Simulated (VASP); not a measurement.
# FeO (Pm-3m) in VASP: further runs, part 2 of 2

VASP 6.6.1. Earlier steps stand in the parts before.

### Step 4. Single point, PBE, collinear spin, ferromagnetic start

This run uses another cell than the first one, of 9.09 Å³/atom.

Input file INCAR:

```
SYSTEM = FeO
ALGO     = Normal         ! electronic algorithm
EDIFF    = 1E-6           ! SCF threshold, eV
ENCUT    = 1340           ! plane-wave cutoff, eV
GGA      = PE             ! functional
GGA_COMPAT= .FALSE.      
ISIF     = 2              ! what is computed and relaxed
ISMEAR   = -1             ! smearing method
ISPIN    = 2              ! spin polarisation
LASPH    = .TRUE.         ! aspherical terms in the spheres
LCHARG   = .FALSE.        ! write CHGCAR
LMAXMIX  = 4              ! l up to which the mixer works
LORBIT   = 11             ! projections on sites
LREAL    = .FALSE.        ! projectors in reciprocal space
LWAVE    = .FALSE.        ! write WAVECAR
MAGMOM   = 3 0            ! initial moments
NBANDS   = 22             ! bands
NELM     = 200            ! most SCF steps
PREC     = Accurate       ! precision mode
SIGMA    = 0.05           ! smearing width, eV
```

Input file KPOINTS:

```
k-points
0
G
  10 10 10
  0 0 0
```

Input file POSCAR:

```
FeO
1.0
    2.6297712576      0.0000000000      0.0000000000
    0.0000000000      2.6297712576      0.0000000000
    0.0000000000      0.0000000000      2.6297712576
Fe O
1 1
Direct
    0.0000000000      0.0000000000      0.0000000000
    0.5000000000      0.5000000000      0.5000000000
```

Run with:

```console
cat potpaw_PBE.64/Fe_sv/POTCAR potpaw_PBE.64/O_h/POTCAR > POTCAR
mpirun -np 1 vasp_std > vasp.out
```

It took 2.6 min on 1 thread of AMD EPYC 7R43 (Zen 3), shared host; peak memory 0.26 GiB.

It converged, with:

| Item | Value |
| --- | --- |
| Free energy | -14.4852 eV |
| Pressure | 4.1 GPa |
| Band gap on the k mesh | zero (filled and empty bands overlap) |
| Net moment | 4.00 μB per cell |
| Site moments | Fe +3.41; O +0.28 μB |
| Valence electrons inside the program's atomic spheres | Fe 13.63; O 3.34 |

Levels at points of the mesh, in eV from the Fermi level:
Spin up:
```csv
k point,band 10,band 11,band 12,band 13,band 14,band 15,band 16,band 17
"(0.00, 0.00, 0.00)",-2.89,-2.55,-2.55,-2.55,0.54,15.15,15.15,19.70
"(0.50, 0.00, 0.00)",-2.47,-1.57,-0.29,-0.29,5.85,8.04,15.65,17.31
"(0.50, 0.50, 0.00)",-3.19,-3.19,-1.98,-1.53,5.82,10.89,10.89,16.31
"(0.50, 0.50, 0.50)",-1.49,-0.24,-0.24,-0.24,6.52,6.52,6.52,15.05
```
Spin down:
```csv
k point,band 5,band 6,band 7,band 8,band 9,band 10,band 11,band 12,band 13,band 14
"(0.00, 0.00, 0.00)",-19.78,-2.21,-2.21,-2.21,-2.07,-2.07,1.56,1.61,1.61,1.61
"(0.50, 0.00, 0.00)",-18.48,-8.08,-2.89,-2.89,-1.55,1.33,1.73,2.57,2.57,6.60
"(0.50, 0.50, 0.00)",-17.83,-5.78,-5.78,-1.63,-1.29,0.39,0.74,0.74,1.71,7.58
"(0.50, 0.50, 0.50)",-16.85,-6.20,-6.20,-6.20,1.76,1.76,2.96,2.96,2.96,7.25
```

Caveat: the cell stands under pressure; a cell with one magnetic atom can't hold antiferromagnetic order, which such compounds often take; semilocal functionals often make such compounds metallic where correlation or magnetic order opens a gap, which also shifts bond lengths.

### Step 5. Single point, PBE, collinear spin, ferromagnetic start

This run uses another cell than the first one, of 9.45 Å³/atom.

Input file INCAR:

```
  PREC = Accurate
  ENCUT = 1340
  EDIFF = 1E-6
  ISMEAR = -1
  SIGMA = 0.05
  LREAL = F
  LASPH = T
  NELM = 200
  ALGO = Normal
  ISIF = 2
  LWAVE = F
  LCHARG = F
  ISPIN = 2
  MAGMOM = 3 0
  LORBIT = 11
  LMAXMIX = 4
  GGA = PE
  NBANDS = 22
  GGA_COMPAT = F
```

Input file KPOINTS:

```
regular mesh
0
Gamma
  10 10 10
```

Input file POSCAR:

```
FeO
1.0
    2.6637075329      0.0000000000      0.0000000000
    0.0000000000      2.6637075329      0.0000000000
    0.0000000000      0.0000000000      2.6637075329
Fe O
1 1
Direct
    0.0000000000      0.0000000000      0.0000000000
    0.5000000000      0.5000000000      0.5000000000
```

Run with:

```console
cat potpaw_PBE.64/Fe_sv/POTCAR potpaw_PBE.64/O_h/POTCAR > POTCAR
mpirun -np 1 vasp_std > vasp.out
```

Wall time 50 s (1 thread of Intel Xeon 6975P-C (Granite Rapids), shared host); peak memory 0.3 GiB.

The run converged. Its results:

- Free energy: -14.4873 eV
- Pressure: -3.6 GPa
- Band gap on the k mesh: zero (filled and empty bands overlap)
- Net moment: 4.00 μB per cell
- Site moments: Fe +3.42; O +0.28 μB
- Valence electrons inside the program's atomic spheres: Fe 13.62; O 3.33

Levels at points of the mesh, in eV from the Fermi level:
Spin up:
```
           k point  band 9  band 10  band 11  band 12  band 13  band 14  band 15  band 16  band 17  band 18
(0.00, 0.00, 0.00)   -2.78    -2.78    -2.60    -2.60    -2.60     0.26    14.89    14.89    19.08    19.08
(0.50, 0.00, 0.00)   -4.11    -2.52    -1.64    -0.37    -0.37     5.57     7.64    15.56    16.92    16.92
(0.50, 0.50, 0.00)   -3.32    -3.20    -3.20    -1.91    -1.62     5.54    10.52    10.52    15.92    23.44
(0.50, 0.50, 0.50)   -1.58    -1.58    -0.36    -0.36    -0.36     6.38     6.38     6.38    14.32    20.63
```
Spin down:
| k point | band 5 | band 6 | band 7 | band 8 | band 9 | band 10 | band 11 | band 12 | band 13 | band 14 |
| --- | --- | --- | --- | --- | --- | --- | --- | --- | --- | --- |
| (0.00, 0.00, 0.00) | -19.47 | -2.12 | -2.12 | -2.12 | -1.95 | -1.95 | 1.25 | 1.56 | 1.56 | 1.56 |
| (0.50, 0.00, 0.00) | -18.27 | -7.77 | -2.75 | -2.75 | -1.46 | 1.25 | 1.67 | 2.46 | 2.46 | 6.30 |
| (0.50, 0.50, 0.00) | -17.64 | -5.54 | -5.54 | -1.55 | -1.23 | 0.36 | 0.74 | 0.74 | 1.61 | 7.27 |
| (0.50, 0.50, 0.50) | -16.76 | -5.91 | -5.91 | -5.91 | 1.66 | 1.66 | 2.82 | 2.82 | 2.82 | 7.09 |

Caveat: the cell stands under tension; a cell with one magnetic atom can't hold antiferromagnetic order, which such compounds often take; semilocal functionals often make such compounds metallic where correlation or magnetic order opens a gap, which also shifts bond lengths. With open d or f shells a metallic result of PBE can be an artefact of self-interaction; +U or a hybrid may open a gap.

### Step 6. Single point, HF, collinear spin, ferromagnetic start

This run uses another cell than the first one, of 9.11 Å³/atom.

Input file POSCAR:

```
FeO
1.0
    2.6317637929      0.0000000000      0.0000000000
    0.0000000000      2.6317637929      0.0000000000
    0.0000000000      0.0000000000      2.6317637929
Fe O
1 1
Direct
    0.0000000000      0.0000000000      0.0000000000
    0.5000000000      0.5000000000      0.5000000000
```

Input file INCAR.step1:

```
SYSTEM = FeO
  ALGO = Normal
  EDIFF = 1E-5
  ENCUT = 520
  GGA = PE
  GGA_COMPAT = .False.
  ISIF = 2
  ISMEAR = -1
  ISPIN = 2
  LASPH = .True.
  LCHARG = .False.
  LMAXMIX = 4
  LORBIT = 11
  LREAL = .False.
  LWAVE = .True.
  MAGMOM = 3 0
  NBANDS = 18
  NELM = 200
  PREC = Accurate
  SIGMA = 0.05
```

Input file INCAR.step2:

```
SYSTEM = FeO
  AEXX = 1.0
  AGGAC = 0.0
  ALDAC = 0.0
  ALGO = Normal
  EDIFF = 1E-6
  ENCUT = 520
  GGA = PE
  GGA_COMPAT = .False.
  ISIF = 2
  ISMEAR = -1
  ISPIN = 2
  ISTART = 1
  LASPH = .True.
  LCHARG = .False.
  LHFCALC = .True.
  LMAXMIX = 4
  LORBIT = 11
  LREAL = .False.
  LWAVE = .False.
  MAGMOM = 3 0
  NBANDS = 18
  NELM = 200
  PREC = Accurate
  PRECFOCK = Normal
  SIGMA = 0.05
```

Input file KPOINTS:

```
k-points
0
Gamma
  5 5 5
  0 0 0
```

Potentials or basis: VASP PAW PBE potentials, release 64 (Fe, O).

Run with:

```console
cat potpaw_PBE.64/Fe/POTCAR potpaw_PBE.64/O/POTCAR > POTCAR
cp INCAR.step1 INCAR
mpirun -np 1 vasp_std > vasp.out
cp INCAR.step2 INCAR
mpirun -np 1 vasp_std > vasp.out
```

Run time: 32 min. Hardware: 1 thread of Oxide Virtual Turin-like, shared host; peak memory 0.11 GiB.

The run converged. Its results:

* Free energy: -45.5487 eV
* Pressure: 1.4 GPa
* Band gap on the k mesh: zero (filled and empty bands overlap)
* Net moment: 4.00 μB per cell
* Site moments: Fe +3.75; O +0.24 μB
* Valence electrons inside the program's atomic spheres: Fe 6.63; O 5.16

Levels at points of the mesh, in eV from the Fermi level:
Spin up:
| k point | band 7 | band 8 | band 9 | band 10 | band 11 | band 12 |
| --- | --- | --- | --- | --- | --- | --- |
| (0.00, 0.00, 0.00) | -10.83 | -10.83 | -10.83 | 3.50 | 18.22 | 18.25 |
Spin down:
```csv
k point,band 1,band 2,band 3,band 4,band 5,band 6,band 7,band 8,band 9,band 10
"(0.00, 0.00, 0.00)",-33.32,-9.20,-9.20,-9.13,-6.73,-5.82,3.98,10.63,10.63,10.70
```

Caveat: the k points lie up to 0.48 Å⁻¹ apart, too coarse for converged energies and pressures of a metal; the PAW data sets were made with another functional, which shifts forces and pressure a little; a cell with one magnetic atom can't hold antiferromagnetic order, which such compounds often take.

### Step 7. Summary

```tsv
level	potentials or basis	cell	k mesh	cutoff (eV)	grid for exact exchange (PRECFOCK)	share of exact exchange	gap on the mesh (eV)	pressure (GPa)	moment (μB)
PBE	VASP PAW PBE potentials, release 64 (Fe_sv, O_h)	a = 2.612 Å, 2 atoms	10 × 10 × 10	1340	-	-	none	8.6	4.00
PBE	VASP PAW PBE potentials, release 64 (Fe_sv, O_h)	a = 2.630 Å, 2 atoms	10 × 10 × 10	1340	-	-	none	4.1	4.00
PBE	VASP PAW PBE potentials, release 64 (Fe_sv, O_h)	a = 2.664 Å, 2 atoms	10 × 10 × 10	1340	-	-	none	-3.6	4.00
HF	VASP PAW PBE potentials, release 64 (Fe, O)	a = 2.632 Å, 2 atoms	5 × 5 × 5	520	Normal	1	none	1.4	4.00
```

Alike in all rows: task single point; spin collinear, ferromagnetic start; smearing fermi-dirac 0.05 eV.

Caveats: some runs use coarse meshes; a cell with one magnetic atom can't hold antiferromagnetic order, which such compounds often take; semilocal functionals often make such compounds metallic where correlation or magnetic order opens a gap, which also shifts bond lengths (at least some runs); the cell stands under pressure (at least some runs); the cell stands under tension (at least some runs); the PAW data sets were made with another functional, which shifts forces and pressure a little (at least some runs).

Total energies depend on the potentials used, so only differences within one code and one set of settings carry meaning.
